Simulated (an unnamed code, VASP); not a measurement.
# One calculation of Ga2Sb2CO, two programs

Contents of INCAR:

```
SYSTEM = Ga2Sb2CO
ALGO = Normal
DIPOL = 0.5 0.5 0.348
EDIFF = 1E-6
ENCUT = 520
GGA = PE
GGA_COMPAT = .FALSE.
IDIPOL = 3
ISIF = 2
ISMEAR = 0
IVDW = 12
LASPH = .TRUE.
LCHARG = .TRUE.
LDIPOL = .TRUE.
LELF = .TRUE.
LREAL = .FALSE.
LVACPOTAV = .TRUE.
LVHAR = .TRUE.
LWAVE = .FALSE.
NBANDS = 42
NELM = 120
NELMDL = -8
PREC = Accurate
SIGMA = 0.1
```

KPOINTS

```
k-points
0
G
  6 6 1
  0 0 0
```

POSCAR

```
Ga2Sb2CO
1.0
    4.3343814647      0.0000000000      0.0000000000
   -2.1671907324      3.7536844581      0.0000000000
    0.0000000000      0.0000000000     23.6197422994
Sb Ga O C
2 2 1 1
Direct
    0.0000000000      0.0000000000      0.1693498578
    0.3333333333      0.6666666667      0.3259656336
    0.3333333333      0.6666666667      0.2068080104
    0.6666666667      0.3333333333      0.3585874135
    0.8888888889      0.4444444444      0.4898335533
    0.8888888889      0.4444444444      0.5385216375
```

Input for the unnamed code:

```yaml
crystal:
  lattice:
    - [4.3343814647, 0.0, 0.0]
    - [-2.1671907324, 3.7536844581, 0.0]
    - [0.0, 0.0, 23.6197422994]
  atoms:
    - { symbol: Sb, position: [0.0, 0.0, 0.1693498578] }
    - { symbol: Ga, position: [0.3333333333, 0.6666666667, 0.2068080104] }
    - { symbol: Sb, position: [0.3333333333, 0.6666666667, 0.3259656336] }
    - { symbol: Ga, position: [0.6666666667, 0.3333333333, 0.3585874135] }
    - { symbol: O, position: [0.8888888889, 0.4444444444, 0.4898335533] }
    - { symbol: C, position: [0.8888888889, 0.4444444444, 0.5385216375] }
basis:
  ecutwfc: 420
kpoints:
  mp_grid: { grid: [6, 6, 1] }
hamiltonian:
  xc: pbe
  pseudopotentials: { kind: paw, paw: { folder: soft_1 } }
  dispersion: d3bj
scf:
  occupations: { method: gaussian, width: 0.1 }
output:
  forces: true
  eigenvalues: true
efield:
  axis: 3
  dipole_correction: true
  ramp_width: 0.04
```

Alike in both runs: task single point; functional PBE; dispersion D3(BJ); k mesh 6 × 6 × 1; occupations gaussian, width 0.1 eV; no spin polarisation.

|  | VASP | unnamed code |
| --- | --- | --- |
| version | VASP 6.6.1 | unnamed code |
| potentials or method | VASP PAW PBE potentials, release 64 (Sb_d_GW, Ga_d, O, C) | scalar-relativistic, plane waves, PAW |
| plane-wave cutoff (eV) | 520 | 420 |
| valence electrons in the cell | 66 | 66 |

```csv
,VASP,unnamed code,unnamed code less VASP
gap on the k mesh at the Fermi level (eV),0.05,0.05,+0.001
least direct gap on the mesh (eV),0.10,0.10,+0.004
rms of the force components (eV/Å),0.234,0.502,+0.2681
```

One of these differences is far larger than is usual between the two programs; its cause wasn't traced.

Spin-orbit coupling is off throughout. Noted on VASP's run: the standard files for N, O and F lose accuracy on very short bonds.

Time and hardware:

- unnamed code: 23 s of wall time on 1 thread of an Arm Neoverse V1, started by `dft run input.yaml --threads 1 --pin off --max-ram 3072MiB --backend cpu --events-out ev --progress --plain --runs-dir out`.

Each run was timed once on a host shared with other jobs, which can slow it. A time includes anything else that the run computed. The unnamed code was a development build. These times show the scale of the cost.
